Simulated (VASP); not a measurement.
# ZrO2 (Fm-3m) in VASP: single point with PBE-based screened hybrid with 35 % exact exchange

Aim: the single point of ZrO2 with PBE-based screened hybrid with 35 % exact exchange.

Program: VASP 6.6.1. These are calculated values, not measurements. Logs are shortened: lines on timing, memory, paths and dates and some standing lists are left out, and cuts for length are marked.

### 1 The cell of the first run

The structure is cubic, space group Fm-3m (No. 225). The conventional cell has a = 5.070 Å, b = 5.070 Å, c = 5.070 Å, α = 90.00°, β = 90.00°, γ = 90.00°. Within 2.9 Å of Zr (site symmetry m-3m) lie 8 O at 2.20 Å. O (site symmetry -43m) has 4 Zr at 2.20 Å and 6 O at 2.54 Å within 2.9 Å.

### 2 Single point, PBE-based screened hybrid with 35 % exact exchange

The input, POSCAR:

```
ZrO2
1.0
    0.0000000000      2.5350000000      2.5350000000
    2.5350000000      0.0000000000      2.5350000000
    2.5350000000      2.5350000000      0.0000000000
Zr O
1 2
Direct
    0.0000000000      0.0000000000      0.0000000000
    0.2500000000      0.2500000000      0.2500000000
    0.7500000000      0.7500000000      0.7500000000
```

The input, INCAR.step1:

```
SYSTEM = ZrO2
  PREC = Accurate
  ENCUT = 520
  EDIFF = 1E-5
  ISMEAR = 0
  SIGMA = 0.01
  LREAL = .FALSE.
  LASPH = .TRUE.
  NELM = 120
  ALGO = Normal
  ISIF = 2
  LWAVE = .TRUE.
  LCHARG = .FALSE.
  GGA = PE
  NBANDS = 19
  GGA_COMPAT = .FALSE.
```

The input, INCAR.step2:

```
SYSTEM = ZrO2
  PREC = Accurate
  ENCUT = 520
  EDIFF = 1E-6
  ISMEAR = 0
  SIGMA = 0.01
  LREAL = .FALSE.
  LASPH = .TRUE.
  NELM = 120
  ALGO = Normal
  ISIF = 2
  LWAVE = .FALSE.
  LCHARG = .FALSE.
  GGA = PE
  LHFCALC = .TRUE.
  AEXX = 0.35
  HFSCREEN = 0.20786987370883472
  PRECFOCK = Normal
  ISTART = 1
  NBANDS = 19
  GGA_COMPAT = .FALSE.
```

The input, KPOINTS:

```
Automatic mesh
0
G
  4 4 4
  0 0 0
```

Potentials or basis: VASP PAW PBE potentials, release 64 (Zr_sv, O).

Launch:

```bash
$ cat potpaw_PBE.64/Zr_sv/POTCAR potpaw_PBE.64/O/POTCAR > POTCAR
$ cp INCAR.step1 INCAR
$ mpirun -np 1 vasp_std > vasp.out
$ cp INCAR.step2 INCAR
$ mpirun -np 1 vasp_std > vasp.out
```

OUTCAR:

```text
SYSTEM = ZrO2
   PREC = Accurate
   ENCUT = 520
   EDIFF = 1E-6
   ISMEAR = 0
   LREAL = .FALSE.
   LASPH = .TRUE.
   NELM = 120
   ISIF = 2
   GGA = PE
   LHFCALC = .TRUE.
   AEXX = 0.35
   HFSCREEN = 0.20786987370883472
   PRECFOCK = Normal
   ISTART = 1

 ion  position               nearest neighbor table
   1  0.000  0.000  0.000-   3 2.20   3 2.20   3 2.20   2 2.20   3 2.20   2 2.20   2 2.20   2 2.20

   2  0.250  0.250  0.250-   1 2.20   1 2.20   1 2.20   1 2.20
   3  0.750  0.750  0.750-   1 2.20   1 2.20   1 2.20   1 2.20

  LATTYP: Found a face centered cubic cell.
 ALAT       =     5.0700000000

  Lattice vectors:

 A1 = (   0.0000000000,   2.5350000000,   2.5350000000)
 A2 = (   2.5350000000,   0.0000000000,   2.5350000000)
 A3 = (   2.5350000000,   2.5350000000,   0.0000000000)

Analysis of symmetry for initial positions (statically):
=====================================================================
 Subroutine PRICEL returns:
 Original cell was already a primitive cell.

 Routine SETGRP: Setting up the symmetry group for a
 face centered cubic supercell.

 Subroutine GETGRP returns: Found 48 space group operations
 (whereof 48 operations were pure point group operations)
 out of a pool of 48 trial point group operations.

The static configuration has the point symmetry O_h .

Analysis of symmetry for dynamics (positions and initial velocities):
=====================================================================
 Subroutine PRICEL returns:
 Original cell was already a primitive cell.

 Routine SETGRP: Setting up the symmetry group for a
 face centered cubic supercell.

 Subroutine GETGRP returns: Found 48 space group operations
 (whereof 48 operations were pure point group operations)
 out of a pool of 48 trial point group operations.

The dynamic configuration has the point symmetry O_h .

 Subroutine INISYM returns: Found 48 space group operations
 (whereof 48 operations are pure point group operations),
 and found     1 'primitive' translations

----------------------------------------------------------------------------------------

                                     Primitive cell

  volume of cell :      32.5810

  direct lattice vectors                    reciprocal lattice vectors
     0.000000000  2.535000000  2.535000000    -0.197238659  0.197238659  0.197238659
     2.535000000  0.000000000  2.535000000     0.197238659 -0.197238659  0.197238659
     2.535000000  2.535000000  0.000000000     0.197238659  0.197238659 -0.197238659

  length of vectors
     3.585031381  3.585031381  3.585031381     0.341627378  0.341627378  0.341627378

  position of ions in fractional coordinates (direct lattice)
     0.000000000  0.000000000  0.000000000
     0.250000000  0.250000000  0.250000000
     0.750000000  0.750000000  0.750000000

  ion indices of the primitive-cell ions
   primitive index   ion index
                 1           1
                 2           2
                 3           3

----------------------------------------------------------------------------------------

 KPOINTS: Automatic mesh

Automatic generation of k-mesh.
 Grid dimensions read from file:
 generate k-points for:    4    4    4

 Generating k-lattice:

  Cartesian coordinates                     Fractional coordinates (reciprocal lattice)
    -0.049309665  0.049309665  0.049309665     0.250000000  0.000000000  0.000000000
     0.049309665 -0.049309665  0.049309665     0.000000000  0.250000000  0.000000000
     0.049309665  0.049309665 -0.049309665     0.000000000  0.000000000  0.250000000

  Length of vectors
     0.085406845  0.085406845  0.085406845

  Shift w.r.t. Gamma in fractional coordinates (k-lattice)
     0.000000000  0.000000000  0.000000000

 Subroutine IBZKPT returns following result:
 ===========================================

 Found      8 irreducible k-points:

 Following reciprocal coordinates:
            Coordinates               Weight
  0.000000  0.000000  0.000000      1.000000
  0.250000  0.000000  0.000000      8.000000
  0.500000  0.000000  0.000000      4.000000
  0.250000  0.250000  0.000000      6.000000
  0.500000  0.250000  0.000000     24.000000
 -0.250000  0.250000  0.000000     12.000000
  0.500000  0.500000  0.000000      3.000000
 -0.250000  0.500000  0.250000      6.000000
   k-points           NKPTS =      8   k-points in BZ     NKDIM =     64   number of bands    NBANDS=     19
   number of dos      NEDOS =    301   number of ions     NIONS =      3
   total plane-waves  NPLWV =  21952
   dimension x,y,z NGX =    28 NGY =   28 NGZ =   28
   dimension x,y,z NGXF=    56 NGYF=   56 NGZF=   56
   ions per type =               1   2
   NGX,Y,Z   is equivalent  to a cutoff of  12.98, 12.98, 12.98 a.u.
   NGXF,Y,Z  is equivalent  to a cutoff of  25.97, 25.97, 25.97 a.u.
 SYSTEM =  ZrO2
   PREC   = accura    normal or accurate (medium, high low for compatibility)
   ISTART =      1    job   : 0-new  1-cont  2-samecut
   ICHARG =      0    charge: 1-file 2-atom 10-const
   ISPIN  =      1    spin polarized calculation?
   LNONCOLLINEAR =      F non collinear calculations
   LSORBIT =      F    spin-orbit coupling
   LASPH  =      T    aspherical Exc in radial PAW
   ENCUT  =  520.0 eV  38.22 Ry    6.18 a.u.   6.67  6.67  6.67*2*pi/ulx,y,z
   NELM   =    120;   NELMIN=  2; NELMDL=  0     # of ELM steps
   EDIFF  = 0.1E-05   stopping-criterion for ELM
   LREAL  =      F    real-space projection
   EDIFFG = 0.1E-04   stopping-criterion for IOM
   NSW    =      0    number of steps for IOM
   IBRION =     -1    ionic relax: 0-MD 1-quasi-New 2-CG
   NFREE  =      0    steps in history (QN), initial steepest desc. (CG)
   ISIF   =      2    stress and relaxation
   ISYM   =      3    0-nonsym 1-usesym 2-fastsym
   POTIM  = 0.5000    time-step for ionic-motion
   TEBEG  =    0.0;   TEEND  =   0.0 temperature during run
   PSTRESS=    0.0 pullay stress
   NELECT =      24.0000    total number of electrons
   NUPDOWN=      -1.0000    fix difference up-down
   EMIN   =  10.00;   EMAX   =-10.00  energy-range for DOS
   EFERMI =   0.00;   METHOD = LEGACY
   ISMEAR =     0;   SIGMA  =   0.01  broadening in eV -4-tet -1-fermi 0-gaus
   EFERMI_NEDOS =   21; number of points for ismear=-14 and -15
   IALGO  =     38    algorithm
   IMIX   =      1    mixing-type and parameters
     AMIX     =   0.40;   BMIX     =  1.00
     AMIX_MAG =   1.60;   BMIX_MAG =  1.00
  volume/ion in A,a.u.               =      10.86        73.29
  Fermi-wavevector in a.u.,A,eV,Ry     =   1.478509  2.793977 29.742181  2.185989
  Thomas-Fermi vector in A             =   2.592781
   LORBIT       =      0    0 simple, 1 ext, 2 COOP (PROOUT), +10 PAW based schemes
   GGA     = PE    functional components
   LHFCALC =     T    Hartree Fock is set to
   PRECFOCK=normal    Normal, Fast or Accurate (Low or Medium for compatibility)
   ENCUT4O =  -1.0   cutoff for four orbital integrals eV
   NKREDX  =     1    reduce k-point grid by
   NKREDY  =     1    reduce k-point grid by
   NKREDZ  =     1    reduce k-point grid by
   AEXX    =    0.3500 exact exchange contribution
   HFSCREEN=    0.2079 screening length (either q_TF or 0.3 A-1)
   HFSCREENC=   0.2079 screening length for correlation (either q_TF or 0.3 A-1)
   ENCUTFOCK=  -1.0 apply spherical cutoff to Coloumb kernel
   IVDW    =     0    specifies the selected vdW correction
   LEPSILON=     F    determine dielectric tensor
   LRPA    =     F    only Hartree local field effects (RPA)
 non-spin polarized calculation
 Gauss-broadening in eV      SIGMA  =   0.01
  energy-cutoff  :      520.00
  volume of cell :       32.58
 maximum number of plane-waves:       893
 NGX is ok and might be reduce to    28
  NGX = 20; NGY = 20; NGZ = 20

 number of electron      23.9999991 magnetization

 Free energy of the ion-electron system (eV)
  ---------------------------------------------------
  ext. energy  EPLUGINS =         0.00000000
  ---------------------------------------------------
  free energy    TOTEN  =       -37.05238646 eV

  energy without entropy =      -37.05238646  energy(sigma->0) =      -37.05238646

 E-fermi :   6.0883     XC(G=0):  -8.8485

 val. band max:        5.9323528745   @ k =   0.5000   0.5000   0.0000
 cond. band min:      11.6319427751   @ k =   0.0000   0.0000   0.0000
 fundamental gap:      5.6995899006
 Fermi energy:         6.0883198424

 k-point     1 :       0.0000    0.0000    0.0000
  band No.  band energies     occupation
      1     -46.0612      2.00000
      2     -21.8867      2.00000
      3     -21.8867      2.00000
      4     -21.8867      2.00000
      5     -14.6964      2.00000
      6     -11.8796      2.00000
[... 11 lines left out ...]
     18      18.2260      0.00000
     19      22.8078      0.00000

 k-point     2 :       0.2500    0.0000    0.0000
  band No.  band energies     occupation
      1     -46.0323      2.00000
      2     -22.3829      2.00000
      3     -21.9340      2.00000
      4     -21.9340      2.00000
      5     -13.8852      2.00000
      6     -12.3370      2.00000
[... 11 lines left out ...]
     18      17.6743      0.00000
     19      21.9951      0.00000

 k-point     3 :       0.5000    0.0000    0.0000
  band No.  band energies     occupation
      1     -46.0033      2.00000
      2     -22.8048      2.00000
      3     -21.9810      2.00000
      4     -21.9810      2.00000
      5     -13.6488      2.00000
      6     -12.1218      2.00000
[... 11 lines left out ...]
     18      17.2621      0.00000
     19      22.9762      0.00000

 k-point     4 :       0.2500    0.2500    0.0000
  band No.  band energies     occupation
      1     -46.0227      2.00000
      2     -22.4340      2.00000
      3     -22.0042      2.00000
      4     -22.0042      2.00000
      5     -13.4652      2.00000
      6     -12.6210      2.00000
[... 11 lines left out ...]
     18      16.9174      0.00000
     19      23.1686      0.00000

 k-point     5 :       0.5000    0.2500    0.0000
  band No.  band energies     occupation
      1     -45.9936      2.00000
      2     -22.6925      2.00000
      3     -22.2341      2.00000
      4     -22.0504      2.00000
      5     -13.0711      2.00000
      6     -12.4966      2.00000
[... 11 lines left out ...]
     18      19.4207      0.00000
     19      23.4804      0.00000

 k-point     6 :      -0.2500    0.2500    0.0000
  band No.  band energies     occupation
      1     -46.0033      2.00000
      2     -22.5567      2.00000
      3     -22.2713      2.00000
      4     -21.9811      2.00000
      5     -13.1014      2.00000
      6     -12.6406      2.00000
[... 11 lines left out ...]
     18      19.2545      0.00000
     19      23.2302      0.00000

 k-point     7 :       0.5000    0.5000    0.0000
  band No.  band energies     occupation
      1     -45.9839      2.00000
      2     -22.8815      2.00000
      3     -22.1187      2.00000
      4     -22.1187      2.00000
      5     -13.2281      2.00000
      6     -12.1748      2.00000
[... 11 lines left out ...]
     18      22.0507      0.00000
     19      22.2449      0.00000

 k-point     8 :      -0.2500    0.5000    0.2500
  band No.  band energies     occupation
      1     -45.9840      2.00000
      2     -22.5220      2.00000
      3     -22.5220      2.00000
      4     -22.1233      2.00000
      5     -12.6752      2.00000
      6     -12.6752      2.00000
[... 11 lines left out ...]
     18      20.8261      0.00000
     19      24.8342      0.00000

------------------------ aborting loop because EDIFF is reached ----------------------------------------

  FORCE on cell =-STRESS in cart. coord.  units (eV):
  Direction    XX          YY          ZZ          XY          YZ          ZX
  --------------------------------------------------------------------------------------
  -------------------------------------------------------------------------------------
  Total       -0.4182418     -0.4182418     -0.4182418     -0.0000000      0.0000000     -0.0000000
  in kB      -20.5671510    -20.5671510    -20.5671510     -0.0000000      0.0000000     -0.0000000
  external PRESSURE =     -20.5671510 kB  Pullay stress =       0.0000000 kB

 VOLUME and BASIS-vectors are now :
 -----------------------------------------------------------------------------
  energy-cutoff  :      520.00
  volume of cell :       32.58
      direct lattice vectors                 reciprocal lattice vectors
     0.000000000  2.535000000  2.535000000    -0.197238659  0.197238659  0.197238659
     2.535000000  0.000000000  2.535000000     0.197238659 -0.197238659  0.197238659
     2.535000000  2.535000000  0.000000000     0.197238659  0.197238659 -0.197238659

 POSITION                                       TOTAL-FORCE (eV/Angst)
 -----------------------------------------------------------------------------------
      0.00000      0.00000      0.00000         0.000000      0.000000      0.000000
      1.26750      1.26750      1.26750        -0.000000      0.000000     -0.000000
      3.80250      3.80250      3.80250        -0.000000     -0.000000     -0.000000
 -----------------------------------------------------------------------------------
    total drift:                                0.000000      0.000000      0.000000

  FREE ENERGIE OF THE ION-ELECTRON SYSTEM (eV)
  ---------------------------------------------------
  free  energy   TOTEN  =       -37.0523864620 eV

  energy  without entropy=      -37.0523864620  energy(sigma->0) =      -37.05238646
```

Wall time 16 min (1 thread of Intel Xeon 8259CL, shared host); peak memory 0.27 GiB.

Results:

```yaml
Free_energy: -37.0524 eV
Pressure: -2.1 GPa
Band_gap_on_the_k_mesh: 5.70 eV (least direct gap 6.08 eV)
```

Caveat: the k points lie up to 0.54 Å⁻¹ apart; the PAW data sets were made with another functional, which shifts forces and pressure a little.
